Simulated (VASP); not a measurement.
The system is Re.

```
CELL_PARAMETERS angstrom
2.76534 0.00000 0.00000
-1.38267 2.39485 0.00000
0.00000 0.00000 4.47358
ATOMIC_POSITIONS crystal
Re 0.33333 0.66667 0.25000
Re 0.66667 0.33333 0.75000
```

Base run:

* Program: VASP 6.6.1
* Functional: PBE
* Dispersion: D3(BJ)
* Potentials or basis: VASP PAW PBE potentials, release 64 (Re)
* Cutoff: 600 eV
* k mesh: 9 × 9 × 6
* Occupations: gaussian, width 0.1 eV
* Spin: no spin polarisation

Its results: band gap on the k mesh zero (bands 7 and 8 overlap by 2.89 eV); pressure -4.1 GPa.

Problem. The run is repeated on the same cell with these changes: dispersion from D3(BJ) to none; k mesh from 9 × 9 × 6 to 7 × 7 × 4. What comes out?

Solution. Band gap on the k mesh zero (bands 7 and 8 overlap by 2.63 eV); pressure 2.9 GPa.

Several settings changed at once.

Caveats: some runs use coarse meshes; spin-orbit coupling is left out, which moves the levels of the heavy elements; the cell stands under tension (at least some runs).

Wall times with 2 atoms in the input: PBE single point, 16 s; PBE+D3(BJ) single point, 22 s. They ran on one MPI rank of Intel Xeon Platinum 8259CL (Skylake/Cascade Lake). Launch command: `mpirun -np 1 vasp_std > vasp.out`. This isn't a like-for-like benchmark. The hosts were shared, so the times are rough.
